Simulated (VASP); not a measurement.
# Al36CN36O: single point with PBE

Al36CN36O, a slab with vacuum:

```xyz
74
Lattice="9.3360 0.0000 0.0000 0.0000 9.9640 0.0000 0.0000 0.0000 21.7885" Properties=species:S:1:pos:R:3 pbc="T T T"
Al    1.5560    0.0000    2.5000
Al    0.0000    2.4910    3.3984
Al    0.0004    0.0513    5.2129
Al    1.5670    2.5545    6.0747
Al    1.5303    0.0347    7.9281
Al    0.0026    2.6725    8.5178
Al    1.5560    4.9820    2.5000
Al    0.0000    7.4730    3.3984
Al    0.0013    5.0272    5.2176
Al    1.5584    7.5182    6.0619
Al    1.5792    4.9805    7.9774
Al    0.0018    7.6375    8.5311
Al    4.6680    0.0000    2.5000
Al    3.1120    2.4910    3.3984
Al    3.1120    0.0525    5.2078
Al    4.6570    2.5545    6.0747
Al    4.6938    0.0346    7.9282
Al    3.1120    2.5791    8.6924
Al    4.6680    4.9820    2.5000
Al    3.1120    7.4730    3.3984
Al    3.1120    5.0280    5.2151
Al    4.6656    7.5183    6.0619
Al    4.6448    4.9805    7.9774
Al    3.1120    7.6654    8.5492
Al    7.7800    0.0000    2.5000
Al    6.2240    2.4910    3.3984
Al    6.2236    0.0513    5.2129
Al    7.7800    2.5435    6.0577
Al    7.7800    0.0178    7.9700
Al    6.2214    2.6726    8.5179
Al    7.7800    4.9820    2.5000
Al    6.2240    7.4730    3.3984
Al    6.2227    5.0272    5.2176
Al    7.7800    7.5313    6.0601
Al    7.7800    5.0000    7.9605
Al    6.2222    7.6373    8.5311
N     1.5560    1.8782    2.5000
N     0.0000    4.3692    3.3984
N     0.0062    1.9429    5.2343
N     1.5580    4.4472    6.0788
N     1.5507    1.9219    7.8941
N     0.0017    4.4306    8.7344
N     1.5560    6.8602    2.5000
N     0.0000    9.3512    3.3984
N    -0.0001    6.9221    5.2358
N     1.5605    9.4128    6.0738
N     1.5723    6.9057    7.9218
N     0.0043    9.3965    8.7398
N     4.6680    1.8782    2.5000
N     3.1120    4.3692    3.3984
N     3.1120    1.9404    5.2290
N     4.6660    4.4472    6.0788
N     4.6734    1.9219    7.8942
N     3.1120    4.3755    8.7560
N     4.6680    6.8602    2.5000
N     3.1120    9.3512    3.3984
N     3.1120    6.9208    5.2313
N     4.6635    9.4129    6.0738
N     4.6516    6.9057    7.9218
N     3.1120    9.4534    8.7551
N     7.7800    1.8782    2.5000
N     6.2240    4.3692    3.3984
N     6.2178    1.9429    5.2343
N     7.7800    4.4371    6.0746
N     7.7799    1.9183    7.9085
N     6.2222    4.4307    8.7344
N     7.7800    6.8602    2.5000
N     6.2240    9.3512    3.3984
N     6.2241    6.9221    5.2358
N     7.7800    9.4242    6.0783
N     7.7800    6.9014    7.9050
N     6.2197    9.3963    8.7398
C     3.1121    1.1793   10.3171
O     3.1121    0.7645   11.3860
```

```
Program                : VASP 6.6.1
Task                   : single point
Functional             : PBE
Potentials or basis    : VASP PAW PBE potentials, release 64 (Al, N, C, O)
Cutoff                 : 520 eV
k mesh                 : 1 × 1 × 1
Occupations            : gaussian, width 0.03 eV
Spin                   : no spin polarisation
Dipole correction      : no
Further INCAR settings : LREAL = Auto; ALGO = Normal; EDIFF = 1e-06; NBANDS = 192; NELMDL = -8
```

```yaml
Largest_force: 2.508 eV/Å
Band_gap_on_the_k_mesh: 1.53 eV
```

Forces on the atoms (eV/Å):
```
Al   0.003  1.542  1.966
Al   0.026 -1.208 -1.628
Al   0.000 -0.002 -0.029
Al  -0.003  0.000  0.021
Al  -0.003  0.003  0.083
Al  -0.009 -0.010  0.082
Al   0.004  1.510  2.000
Al   0.006 -1.229 -1.652
Al   0.000 -0.002 -0.031
Al   0.002  0.000  0.024
Al   0.003  0.013  0.087
Al  -0.003 -0.020  0.085
Al   0.001  1.542  1.960
Al  -0.004 -1.211 -1.654
Al  -0.002 -0.001 -0.029
Al   0.006  0.000  0.022
Al   0.004  0.005  0.081
Al  -0.002 -0.023  0.104
Al  -0.001  1.510  1.994
Al  -0.004 -1.225 -1.680
Al  -0.004  0.002 -0.030
Al   0.000 -0.001  0.026
Al   0.008  0.013  0.088
Al  -0.002 -0.015  0.085
Al  -0.005  1.535  1.978
Al  -0.023 -1.209 -1.630
Al   0.003 -0.001 -0.028
Al  -0.001  0.001  0.025
Al  -0.002  0.011  0.085
Al   0.011 -0.010  0.079
Al  -0.005  1.509  2.003
Al  -0.003 -1.229 -1.654
Al   0.002  0.001 -0.029
Al  -0.002  0.002  0.026
Al  -0.001  0.011  0.085
Al   0.004 -0.015  0.084
N   -0.005 -0.541  0.521
N    0.002  0.227 -1.140
N    0.001  0.001 -0.014
N   -0.001  0.000  0.011
N   -0.001 -0.006  0.039
N   -0.001  0.017  0.048
N   -0.004 -0.503  0.547
N    0.003  0.208 -1.112
N   -0.001 -0.001 -0.014
N    0.000  0.000  0.012
N   -0.002 -0.010  0.043
N   -0.004  0.011  0.045
N    0.004 -0.541  0.521
N   -0.001  0.222 -1.161
N    0.000  0.001 -0.015
N    0.000  0.000  0.011
N    0.000 -0.006  0.038
N   -0.001  0.014  0.043
N    0.003 -0.503  0.547
N   -0.001  0.198 -1.149
N    0.000 -0.001 -0.014
N    0.000 -0.001  0.012
N    0.001 -0.010  0.043
N   -0.001  0.008  0.045
N    0.000 -0.537  0.538
N   -0.002  0.227 -1.140
N   -0.001  0.000 -0.014
N   -0.001  0.000  0.012
N    0.000 -0.008  0.044
N    0.001  0.017  0.048
N    0.000 -0.496  0.554
N   -0.004  0.208 -1.112
N    0.000  0.000 -0.014
N   -0.001 -0.001  0.011
N    0.000 -0.008  0.043
N    0.003  0.011  0.045
C    0.007  0.323 -0.779
O    0.001 -0.315  0.859
```

Levels at points of the mesh, in eV from the valence-band top:
| k point | band 147 | band 148 | band 149 | band 150 | band 151 | band 152 |
| --- | --- | --- | --- | --- | --- | --- |
| (0.00, 0.00, 0.00) | -0.04 | -0.03 | 0.00 | 1.53 | 1.81 | 2.30 |

Run time: 16 min on 1 thread of Intel(R) Xeon(R) Platinum 8559C (Emerald Rapids) (shared host), peak memory 1.7 GiB.

Caveat: the k points lie up to 0.67 Å⁻¹ apart.
